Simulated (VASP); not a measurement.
# CO2 (Pa-3) in VASP: single point with r2SCAN

Aim: the single point of CO2 with r2SCAN.

Everything below comes from runs of VASP 6.6.1. Logs are shortened: lines on timing, memory, paths and dates and some standing lists are left out, and cuts for length are marked.

### 1 The cell of the first run

Symmetry: Pa-3, No. 205, cubic system. The conventional cell has a = 4.654 Å, b = 4.654 Å, c = 4.654 Å, α = 90.00°, β = 90.00°, γ = 90.00°. Within 1.5 Å of C (site symmetry -3) lie 2 O at 1.15 Å. Within 1.5 Å of O (site symmetry 3) lie 1 C at 1.15 Å.

### 2 Single point, r2SCAN

Input file POSCAR:

```
CO2
1.0
    4.6543914144      0.0000000000      0.0000000000
    0.0000000000      4.6543914144      0.0000000000
    0.0000000000      0.0000000000      4.6543914144
C O
4 8
Direct
    0.0000000000      0.0000000000      0.0000000000
    0.5000000000      0.0000000000      0.5000000000
    0.5000000000      0.5000000000      0.0000000000
    0.0000000000      0.5000000000      0.5000000000
    0.1422951275      0.1422951275      0.1422951275
    0.8577048725      0.8577048725      0.8577048725
    0.3577048725      0.8577048725      0.6422951275
    0.6422951275      0.1422951275      0.3577048725
    0.6422951275      0.3577048725      0.8577048725
    0.3577048725      0.6422951275      0.1422951275
    0.8577048725      0.6422951275      0.3577048725
    0.1422951275      0.3577048725      0.6422951275
```

Input file INCAR.step1:

```
PREC = Accurate
ENCUT = 910
ISMEAR = 0
SIGMA = 0.01
LREAL = False
LASPH = True
NELM = 120
NBANDS = 44
GGA = PE
ALGO = Normal
EDIFF = 1E-5
LWAVE = True
LCHARG = False
GGA_COMPAT = False
```

Input file INCAR.step2:

```
PREC = Accurate
ENCUT = 910
EDIFF = 1E-6
ISMEAR = 0
SIGMA = 0.01
LREAL = False
LASPH = True
NELM = 120
ALGO = Normal
ISIF = 2
LWAVE = False
LCHARG = False
METAGGA = R2SCAN
LMIXTAU = True
NBANDS = 44
ISTART = 1
GGA_COMPAT = False
```

Input file KPOINTS:

```
Automatic mesh
0
Gamma
  4 4 4
```

Potentials or basis: VASP PAW PBE potentials, release 64 (C_h, O_h).

Launch:

```sh
cat potpaw_PBE.64/C_h/POTCAR potpaw_PBE.64/O_h/POTCAR > POTCAR
cp INCAR.step1 INCAR
mpirun -np 1 vasp_std > vasp.out
cp INCAR.step2 INCAR
mpirun -np 1 vasp_std > vasp.out
```

OUTCAR:

```text
PREC = Accurate
   ENCUT = 910
   EDIFF = 1E-6
   ISMEAR = 0
   LREAL = False
   LASPH = True
   NELM = 120
   ISIF = 2
   METAGGA = R2SCAN
   ISTART = 1

 ion  position               nearest neighbor table
   1  0.000  0.000  0.000-   5 1.15   6 1.15
   2  0.500  0.000  0.500-   7 1.15   8 1.15
   3  0.500  0.500  0.000-   9 1.15  10 1.15
   4  0.000  0.500  0.500-  11 1.15  12 1.15
   5  0.142  0.142  0.142-   1 1.15
   6  0.858  0.858  0.858-   1 1.15
   7  0.358  0.858  0.642-   2 1.15
   8  0.642  0.142  0.358-   2 1.15
   9  0.642  0.358  0.858-   3 1.15
  10  0.358  0.642  0.142-   3 1.15
  11  0.858  0.642  0.358-   4 1.15
  12  0.142  0.358  0.642-   4 1.15

  LATTYP: Found a simple cubic cell.
 ALAT       =     4.6543914144

  Lattice vectors:

 A1 = (   4.6543914144,   0.0000000000,   0.0000000000)
 A2 = (   0.0000000000,   4.6543914144,   0.0000000000)
 A3 = (   0.0000000000,   0.0000000000,   4.6543914144)

Analysis of symmetry for initial positions (statically):
=====================================================================
 Subroutine PRICEL returns:
 Original cell was already a primitive cell.

 Routine SETGRP: Setting up the symmetry group for a
 simple cubic supercell.

 Subroutine GETGRP returns: Found 24 space group operations
 (whereof  6 operations were pure point group operations)
 out of a pool of 48 trial point group operations.

The static configuration has the point symmetry S_6 .
 The point group associated with its full space group is T_h .

Analysis of symmetry for dynamics (positions and initial velocities):
=====================================================================
 Subroutine PRICEL returns:
 Original cell was already a primitive cell.

 Routine SETGRP: Setting up the symmetry group for a
 simple cubic supercell.

 Subroutine GETGRP returns: Found 24 space group operations
 (whereof  6 operations were pure point group operations)
 out of a pool of 48 trial point group operations.

The dynamic configuration has the point symmetry S_6 .
 The point group associated with its full space group is T_h .

 Subroutine INISYM returns: Found 24 space group operations
 (whereof  6 operations are pure point group operations),
 and found     1 'primitive' translations

----------------------------------------------------------------------------------------

                                     Primitive cell

  volume of cell :     100.8298

  direct lattice vectors                    reciprocal lattice vectors
     4.654391414  0.000000000  0.000000000     0.214850860  0.000000000  0.000000000
     0.000000000  4.654391414  0.000000000     0.000000000  0.214850860  0.000000000
     0.000000000  0.000000000  4.654391414     0.000000000  0.000000000  0.214850860

  length of vectors
     4.654391414  4.654391414  4.654391414     0.214850860  0.214850860  0.214850860

  position of ions in fractional coordinates (direct lattice)
     0.000000000  0.000000000  0.000000000
     0.500000000  0.000000000  0.500000000
     0.500000000  0.500000000  0.000000000
     0.000000000  0.500000000  0.500000000
     0.142295127  0.142295127  0.142295127
     0.857704873  0.857704873  0.857704873
     0.357704873  0.857704873  0.642295127
     0.642295127  0.142295127  0.357704873
     0.642295127  0.357704873  0.857704873
     0.357704873  0.642295127  0.142295127
     0.857704873  0.642295127  0.357704873
     0.142295127  0.357704873  0.642295127

  ion indices of the primitive-cell ions
   primitive index   ion index
                 1           1
                 2           2
                 3           3
                 4           4
                 5           5
                 6           6
                 7           7
                 8           8
                 9           9
                10          10
                11          11
                12          12

----------------------------------------------------------------------------------------

 KPOINTS: Automatic mesh

Automatic generation of k-mesh.
 Grid dimensions read from file:
 generate k-points for:    4    4    4

 Generating k-lattice:

  Cartesian coordinates                     Fractional coordinates (reciprocal lattice)
     0.053712715  0.000000000  0.000000000     0.250000000  0.000000000  0.000000000
     0.000000000  0.053712715  0.000000000     0.000000000  0.250000000  0.000000000
     0.000000000  0.000000000  0.053712715     0.000000000  0.000000000  0.250000000

  Length of vectors
     0.053712715  0.053712715  0.053712715

  Shift w.r.t. Gamma in fractional coordinates (k-lattice)
     0.000000000  0.000000000  0.000000000

 Subroutine IBZKPT returns following result:
 ===========================================

 Found     11 irreducible k-points:

 Following reciprocal coordinates:
            Coordinates               Weight
  0.000000  0.000000  0.000000      1.000000
  0.250000  0.000000  0.000000      6.000000
  0.500000  0.000000  0.000000      3.000000
  0.250000  0.250000  0.000000     12.000000
  0.500000  0.250000  0.000000      6.000000
 -0.250000  0.500000  0.000000      6.000000
  0.500000  0.500000  0.000000      3.000000
  0.250000  0.250000  0.250000      8.000000
  0.500000  0.250000  0.250000     12.000000
  0.500000  0.500000  0.250000      6.000000
  0.500000  0.500000  0.500000      1.000000
   k-points           NKPTS =     11   k-points in BZ     NKDIM =     11   number of bands    NBANDS=     44
   number of dos      NEDOS =    301   number of ions     NIONS =     12
   total plane-waves  NPLWV = 110592
   dimension x,y,z NGX =    48 NGY =   48 NGZ =   48
   dimension x,y,z NGXF=    96 NGYF=   96 NGZF=   96
   ions per type =               4   8
   NGX,Y,Z   is equivalent  to a cutoff of  17.14, 17.14, 17.14 a.u.
   NGXF,Y,Z  is equivalent  to a cutoff of  34.29, 34.29, 34.29 a.u.
 SYSTEM =  unknown system
   PREC   = accura    normal or accurate (medium, high low for compatibility)
   ISTART =      1    job   : 0-new  1-cont  2-samecut
   ICHARG =      0    charge: 1-file 2-atom 10-const
   ISPIN  =      1    spin polarized calculation?
   LNONCOLLINEAR =      F non collinear calculations
   LSORBIT =      F    spin-orbit coupling
   LASPH  =      T    aspherical Exc in radial PAW
   ENCUT  =  910.0 eV  66.88 Ry    8.18 a.u.  11.45 11.45 11.45*2*pi/ulx,y,z
   NELM   =    120;   NELMIN=  2; NELMDL=  0     # of ELM steps
   EDIFF  = 0.1E-05   stopping-criterion for ELM
   LREAL  =      F    real-space projection
   EDIFFG = 0.1E-04   stopping-criterion for IOM
   NSW    =      0    number of steps for IOM
   IBRION =     -1    ionic relax: 0-MD 1-quasi-New 2-CG
   NFREE  =      0    steps in history (QN), initial steepest desc. (CG)
   ISIF   =      2    stress and relaxation
   ISYM   =      2    0-nonsym 1-usesym 2-fastsym
   POTIM  = 0.5000    time-step for ionic-motion
   TEBEG  =    0.0;   TEEND  =   0.0 temperature during run
   PSTRESS=    0.0 pullay stress
   NELECT =      64.0000    total number of electrons
   NUPDOWN=      -1.0000    fix difference up-down
   EMIN   =  10.00;   EMAX   =-10.00  energy-range for DOS
   EFERMI =   0.00;   METHOD = LEGACY
   ISMEAR =     0;   SIGMA  =   0.01  broadening in eV -4-tet -1-fermi 0-gaus
   EFERMI_NEDOS =   21; number of points for ismear=-14 and -15
   IALGO  =     38    algorithm
   IMIX   =      4    mixing-type and parameters
     AMIX     =   0.40;   BMIX     =  1.00
     AMIX_MAG =   1.60;   BMIX_MAG =  1.00
  volume/ion in A,a.u.               =       8.40        56.70
  Fermi-wavevector in a.u.,A,eV,Ry     =   1.406928  2.658709 26.932009  1.979447
  Thomas-Fermi vector in A             =   2.529239
   LORBIT       =      0    0 simple, 1 ext, 2 COOP (PROOUT), +10 PAW based schemes
   METAGGA = R2SCAN    functional components
   LHFCALC =     F    Hartree Fock is set to
   AEXX    =    0.0000 exact exchange contribution
   IVDW    =     0    specifies the selected vdW correction
   LEPSILON=     F    determine dielectric tensor
   LRPA    =     F    only Hartree local field effects (RPA)
 non-spin polarized calculation
 Gauss-broadening in eV      SIGMA  =   0.01
  energy-cutoff  :      910.00
  volume of cell :      100.83
 maximum number of plane-waves:      6355
 NGX is ok and might be reduce to    48
   NGX = 23   NGY = 23   NGZ = 23

 number of electron      64.0000000 magnetization

 Free energy of the ion-electron system (eV)
  ---------------------------------------------------
  ext. energy  EPLUGINS =         0.00000000
  ---------------------------------------------------
  free energy    TOTEN  =      -101.02994591 eV

  energy without entropy =     -101.02994591  energy(sigma->0) =     -101.02994591

 E-fermi :   1.5062     XC(G=0): -11.5348

 val. band max:        1.3928502184   @ k =   0.0000   0.0000   0.0000
 cond. band min:       9.0572261675   @ k =   0.5000   0.2500   0.2500
 fundamental gap:      7.6643759491
 Fermi energy:         1.5061890288

 k-point     1 :       0.0000    0.0000    0.0000
  band No.  band energies     occupation
      1     -22.0841      2.00000
      2     -20.7616      2.00000
      3     -20.7616      2.00000
      4     -20.7616      2.00000
      5     -20.1187      2.00000
      6     -20.1187      2.00000
[... 36 lines left out ...]
     43      14.9896      0.00000
     44      14.9896      0.00000

 k-point     2 :       0.2500    0.0000    0.0000
  band No.  band energies     occupation
      1     -21.9376      2.00000
      2     -21.0478      2.00000
      3     -20.7623      2.00000
      4     -20.7616      2.00000
      5     -20.0809      2.00000
      6     -20.0554      2.00000
[... 415 lines left out ...]
 k-point    11 :       0.5000    0.5000    0.5000
  band No.  band energies     occupation
      1     -21.1038      2.00000
      2     -21.1038      2.00000
      3     -21.1038      2.00000
      4     -21.1038      2.00000
      5     -20.0404      2.00000
      6     -20.0404      2.00000
[... 36 lines left out ...]
     43      13.6502      0.00000
     44      13.6502      0.00000

------------------------ aborting loop because EDIFF is reached ----------------------------------------

  FORCE on cell =-STRESS in cart. coord.  units (eV):
  Direction    XX          YY          ZZ          XY          YZ          ZX
  --------------------------------------------------------------------------------------
  -------------------------------------------------------------------------------------
  Total       18.2810030     18.2810030     18.2810030     -0.0000000      0.0000000     -0.0000000
  in kB      290.4837837    290.4837837    290.4837837     -0.0000000      0.0000000     -0.0000000
  external PRESSURE =     290.4837837 kB  Pullay stress =       0.0000000 kB

 VOLUME and BASIS-vectors are now :
 -----------------------------------------------------------------------------
  energy-cutoff  :      910.00
  volume of cell :      100.83
      direct lattice vectors                 reciprocal lattice vectors
     4.654391414  0.000000000  0.000000000     0.214850860  0.000000000  0.000000000
     0.000000000  4.654391414  0.000000000     0.000000000  0.214850860  0.000000000
     0.000000000  0.000000000  4.654391414     0.000000000  0.000000000  0.214850860

 POSITION                                       TOTAL-FORCE (eV/Angst)
 -----------------------------------------------------------------------------------
      0.00000      0.00000      0.00000         0.000000      0.000000      0.000000
      2.32720      0.00000      2.32720         0.000000      0.000000      0.000000
      2.32720      2.32720      0.00000         0.000000      0.000000      0.000000
      0.00000      2.32720      2.32720         0.000000      0.000000      0.000000
      0.66230      0.66230      0.66230        -0.033616     -0.033616     -0.033616
      3.99209      3.99209      3.99209         0.033616      0.033616      0.033616
      1.66490      3.99209      2.98949         0.033616      0.033616     -0.033616
      2.98949      0.66230      1.66490        -0.033616     -0.033616      0.033616
      2.98949      1.66490      3.99209        -0.033616      0.033616      0.033616
      1.66490      2.98949      0.66230         0.033616     -0.033616     -0.033616
      3.99209      2.98949      1.66490         0.033616     -0.033616      0.033616
      0.66230      1.66490      2.98949        -0.033616      0.033616     -0.033616
 -----------------------------------------------------------------------------------
    total drift:                                0.000000     -0.000000      0.000000

  FREE ENERGIE OF THE ION-ELECTRON SYSTEM (eV)
  ---------------------------------------------------
  free  energy   TOTEN  =      -101.0299459090 eV

  energy  without entropy=     -101.0299459090  energy(sigma->0) =     -101.02994591
```

Run time: 4.1 min. Hardware: 1 thread of AMD EPYC 9R45 (Zen 5), shared host; peak memory 0.36 GiB.

Results:

```yaml
Free_energy: -101.0299 eV
Pressure: 29.0 GPa
Largest_force: 0.058 eV/Å
Band_gap_on_the_k_mesh: 7.66 eV (least direct gap 7.84 eV)
```

Forces on the atoms (eV/Å):
```
C    0.000  0.000  0.000
C    0.000  0.000  0.000
C    0.000  0.000  0.000
C    0.000  0.000  0.000
O   -0.034 -0.034 -0.034
O    0.034  0.034  0.034
O    0.034  0.034 -0.034
O   -0.034 -0.034  0.034
O   -0.034  0.034  0.034
O    0.034 -0.034 -0.034
O    0.034 -0.034  0.034
O   -0.034  0.034 -0.034
```

Caveat: the cell stands under pressure; the PAW data sets were made with another functional, which shifts forces and pressure a little.
